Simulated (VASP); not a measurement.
## SrAlH3: single point with PBE

SrAlH3:

```
Sr Al H
1.0
     4.58546    0.00000    0.00000
     0.00000    4.58546    0.00000
     0.00000    0.00000    4.58546
Sr Al H
1 1 3
Direct
  0.50000 0.50000 0.50000
  0.00000 0.00000 0.00000
  0.00000 0.50000 0.50000
  0.50218 0.50000 0.00000
  0.50000 0.00000 0.50000
```

```json
{
  "Program": "VASP 6.6.1",
  "Task": "single point",
  "Functional": "PBE",
  "Potentials or basis": "VASP PAW PBE potentials, release 64 (Sr_sv, Al, H)",
  "Cutoff": "500 eV",
  "k mesh": "6 × 6 × 6",
  "Occupations": "fermi-dirac, width 0.1 eV",
  "Spin": "no spin polarisation"
}
```

```json
{
 "Pressure": "0.0 GPa",
 "Largest force": "0.010 eV/Å",
 "Band gap on the k mesh": "0.08 eV (least direct gap 1.08 eV)"
}
```

Forces on the atoms (eV/Å):
```
Sr  -0.001  0.000  0.000
Al  -0.010  0.000  0.000
H    0.001  0.000  0.000
H    0.009  0.000  0.000
H    0.001  0.000  0.000
```

Levels at points of the mesh, in eV from the valence-band top:
```csv
k point,band 6,band 7,band 8,band 9,band 10,band 11
"(0.00, 0.00, 0.00)",-1.94,-1.94,-0.34,2.20,2.20,2.20
"(0.50, 0.00, 0.00)",-3.56,-1.76,0.00,2.13,2.13,3.48
"(0.00, 0.50, 0.00)",-3.56,-1.76,0.00,2.13,2.13,3.48
"(0.00, 0.00, 0.50)",-3.56,-1.76,0.00,2.13,2.13,3.48
"(0.50, 0.50, 0.00)",-2.40,-1.76,-1.76,2.62,2.62,3.11
"(0.00, 0.50, 0.50)",-2.40,-1.76,-1.76,2.62,2.62,3.11
"(0.50, 0.00, 0.50)",-2.40,-1.76,-1.76,2.62,2.62,3.11
"(0.50, 0.50, 0.50)",-1.00,-1.00,-1.00,0.08,0.08,0.08
```

Run time: 43 s on 1 thread of Intel Xeon 8481C (shared host), peak memory 0.27 GiB.

A k mesh can miss the band edges.
